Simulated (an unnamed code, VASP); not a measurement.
**One calculation of Ta2Al3, two programs**

```xyz
5
Lattice="5.3983 0.0000 0.0000 -2.6992 4.6751 0.0000 0.0000 0.0000 4.8664" Properties=species:S:1:pos:R:3 pbc="T T T"
Ta    0.0000    0.0000    2.4332
Ta    0.0000    0.0000    0.0000
Al    2.6992    0.0000    2.4332
Al   -1.3496    2.3375    2.4332
Al    1.3496    2.3375    2.4332
```

Alike in both runs: task relaxation of cell and atoms; functional PBE; k mesh 12 × 12 × 8; occupations gaussian, width 0.1 eV; no spin polarisation.

```csv
,VASP,unnamed code
version,VASP 6.6.1,unnamed code
potentials or method,"VASP PAW PBE potentials, release 64 (Ta_pv, Al)","scalar-relativistic, plane waves, PAW"
plane-wave cutoff (eV),600,420
valence electrons in the cell,31,35
```

VASP gave:

```
gap on the k mesh at the Fermi level, each at its own relaxed structure (eV)  : none
relaxed volume (Å³/atom)                                                      : 24.92
relaxed length of the cell vector where the two differ most in proportion (Å) : 4.925
```

Question: What did the unnamed code give for the same quantities?

Answer: gap on the k mesh at the Fermi level, each at its own relaxed structure (eV): none; relaxed volume (Å³/atom): 24.89; relaxed length of the cell vector where the two differ most in proportion (Å): 4.920.

A gap of «none» marks a metal or a gap that the smearing closes. VASP's potentials hold 31 valence electrons a cell and the unnamed code's 35, so a difference there can come from the potentials and not from the codes.

Spin-orbit coupling is off throughout.

Run times:

|  | VASP | unnamed code |
| --- | --- | --- |
| wall time | not given | 74 s |
| run on | 1 core | 1 thread |
| processor | Intel Xeon 8259CL | Arm Neoverse V1 |
| launch command | `mpirun -np 1 vasp_std > vasp.out` | `dft run input.yaml --threads 1 --pin off --max-ram 2560MiB --backend cpu --events-out ev --progress --plain --runs-dir out` |

Each time is that of a single run on a shared host, so it is rough. The unnamed code's time covers its whole relaxation, of 5 steps. The unnamed code was a development build. These times show the scale of the cost.
